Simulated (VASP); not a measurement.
A run of VASP 6.6.1:

INCAR

```
PREC = Accurate ; ENCUT = 520
EDIFF = 1E-7 ; ISMEAR = 0
SIGMA = 0.05 ; LREAL = False
LASPH = True ; NELM = 150
ALGO = Normal ; ISIF = 2
LWAVE = False ; LCHARG = False
ISPIN = 2 ; MAGMOM = 7.24 -1.28 0
LORBIT = 11 ; LMAXMIX = 6
GGA = PS ; NBANDS = 26
```

KPOINTS

```
Automatic mesh
0
Gamma
  10 10 8
```

Contents of POSCAR:

```
CmFeSi
1.0
    4.0121206026      0.0000000000      0.0000000000
   -2.0060603013      3.4745983649      0.0000000000
    0.0000000000      0.0000000000      3.7792862080
Cm Fe Si
1 1 1
Direct
    0.0000000000      0.0000000000      0.0000000000
    0.6666666667      0.3333333333      0.5000000000
    0.3333333333      0.6666666667      0.5000000000
```

Potentials or basis: VASP PAW PBE potentials, release 64 (Cm, Fe, Si).

Launch:

```sh
$ cat potpaw_PBE.64/Cm/POTCAR potpaw_PBE.64/Fe/POTCAR potpaw_PBE.64/Si/POTCAR > POTCAR
$ mpirun -np 1 vasp_std > vasp.out
```

Hardware: 1 thread of Intel(R) Xeon(R) 6975P-C (Granite Rapids) (shared host).

Problem. Estimate the wall time of this run.

Solution. It took 4 min on 1 thread of Intel(R) Xeon(R) 6975P-C (Granite Rapids) (shared host), peak memory 0.32 GiB. Counts: scf iterations 42, k points 70.
